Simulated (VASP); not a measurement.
**BaO: single point with PBE**

Crystal: BaO.

```
CELL_PARAMETERS angstrom
0.00000 2.59838 2.59838
2.59838 0.00000 2.59838
2.59838 2.59838 0.00000
ATOMIC_POSITIONS crystal
Ba 0.00000 0.00000 0.00000
O 0.50000 0.50000 0.50000
```

```
Program             : VASP 6.6.1
Task                : single point
Functional          : PBE
Potentials or basis : VASP PAW PBE potentials, release 64 (Ba_sv, O)
Cutoff              : 600 eV
k mesh              : 4 × 4 × 4
Occupations         : gaussian, width 0.01 eV
Spin                : no spin polarisation
```

* Pressure: 27.2 GPa
* Band gap on the k mesh: 1.08 eV, direct

Levels at points of the mesh, in eV from the valence-band top:
```tsv
k point	band 5	band 6	band 7	band 8	band 9	band 10	band 11	band 12
(0.00, 0.00, 0.00)	-10.25	-0.97	-0.97	-0.97	4.36	4.36	4.36	4.37
(0.50, 0.00, 0.00)	-10.40	-2.91	-2.57	-2.57	4.97	7.59	7.59	9.13
(0.50, 0.50, 0.00)	-11.26	-0.50	-0.50	0.00	1.08	6.69	9.64	10.57
```

Run time: 23 s on 1 thread of AMD EPYC 7R13, with other jobs on the host, peak memory 0.14 GiB.

Caveat: the k points lie up to 0.52 Å⁻¹ apart; spin-orbit coupling is left out, which moves the levels of the heavy elements. A k mesh can miss the band edges.
